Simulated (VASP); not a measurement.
Set up this calculation in VASP 6.6.1, as the native input.

```
Task                   : single point
Functional             : PBEsol
Potentials or basis    : VASP PAW PBE potentials, release 64 (Mg, Ga_d, F)
Cutoff                 : 520 eV
k mesh                 : 6 × 6 × 4
Occupations            : fermi-dirac, width 0.03 eV
Spin                   : no spin polarisation
Dipole correction      : no
Further INCAR settings : ALGO = Normal; EDIFF = 1e-06; NBANDS = 34
```

The structure of MgGaF5 lies in POSCAR:

```
MgGaF5
1.0
    3.3496309211      0.0000000000      0.0000000000
    0.0000000000      3.3496309211      0.0000000000
    0.0000000000      0.0000000000      5.9541369068
Mg Ga F
1 1 5
Direct
    0.5000000000      0.5000000000      0.0000000000
    0.0000000000      0.0000000000      0.5000000000
    0.0000000000      0.5000000000      0.3059504060
    0.0000000000      0.5000000000      0.6940495940
    0.5000000000      0.0000000000      0.3059504060
    0.5000000000      0.0000000000      0.6940495940
    0.0000000000      0.0000000000      0.0000000000
```

One way to write it, as run:

INCAR

```
PREC     = Accurate       # precision mode
ENCUT    = 520            # plane-wave cutoff, eV
EDIFF    = 1E-6           # SCF threshold, eV
ISMEAR   = -1             # smearing method
SIGMA    = 0.03           # smearing width, eV
LREAL    = F              # projectors in reciprocal space
LASPH    = T              # aspherical terms in the spheres
NELM     = 100            # most SCF steps
ALGO     = Normal         # electronic algorithm
ISIF     = 2              # what is computed and relaxed
LWAVE    = F              # write WAVECAR
LCHARG   = F              # write CHGCAR
GGA      = PS             # functional
NBANDS   = 34             # bands
```

KPOINTS

```
regular mesh
0
Gamma
  6 6 4
```

Potentials or basis: VASP PAW PBE potentials, release 64 (Mg, Ga_d, F).

Run with:

```sh
$ cat potpaw_PBE.64/Mg/POTCAR potpaw_PBE.64/Ga_d/POTCAR potpaw_PBE.64/F/POTCAR > POTCAR
$ mpirun -np 1 vasp_std > vasp.out
```

It gave:

```yaml
Pressure: 0.0 GPa
Largest_force: 0.059 eV/Å
Band_gap_on_the_k_mesh: 3.35 eV (least direct gap 3.60 eV)
```

Caveat: the PAW data sets were made with another functional, which shifts forces and pressure a little.

It took 49 s on 1 thread of Intel(R) Xeon(R) Platinum 8488C (Sapphire Rapids) (shared host), peak memory 0.22 GiB.
